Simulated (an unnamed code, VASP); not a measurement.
Sc2AlN3: VASP beside the unnamed code

```
Sc Al N
1.0
     3.93926    0.00000    0.00000
     0.00000    3.93926    0.00000
     0.00000    0.00000    6.58998
Sc Al N
2 1 3
Direct
  0.00000 0.50000 0.00000
  0.50000 0.00000 0.00000
  0.50000 0.50000 0.50000
  0.50000 0.50000 0.13212
  0.50000 0.50000 0.86788
  0.00000 0.00000 0.50000
```

Alike in both runs: task relaxation of cell and atoms; functional PBE; k mesh 4 × 4 × 4; occupations gaussian, width 0.1 eV; no spin polarisation.

```csv
,VASP,unnamed code
version,VASP 6.6.1,unnamed code
potentials or method,"VASP PAW PBE potentials, release 64 (Sc_sv, Al, N), cutoff 600 eV","scalar-relativistic, plane waves, PAW"
valence electrons in the cell,40,40
```

```tsv
	VASP	unnamed code	unnamed code less VASP
gap on the k mesh at the Fermi level, each at its own relaxed structure (eV)	none	none	-
relaxed volume (Å³/atom)	14.03	14.30	+0.277
relaxed length of the cell vector where the two differ most in proportion (Å)	4.918	5.926	+1.0080
```

A gap of «none» marks a metal or a gap that the smearing closes. One of these differences is far larger than is usual between the two programs; its cause wasn't traced.

The k mesh is coarse, so the values compare programs but aren't converged. Noted on VASP's run: the volume moved by over 15 %.

Run times:

- unnamed code: 36 s of wall time on 1 thread of an Arm Neoverse V2, started by `dft run input.yaml --threads 1 --pin off --max-ram 2560MiB --backend cpu --events-out ev --progress --plain --runs-dir out`.

Each time is that of a single run on a host shared with other jobs, which can slow it. The unnamed code's time covers its whole relaxation, of 11 steps. The unnamed code was a development build.
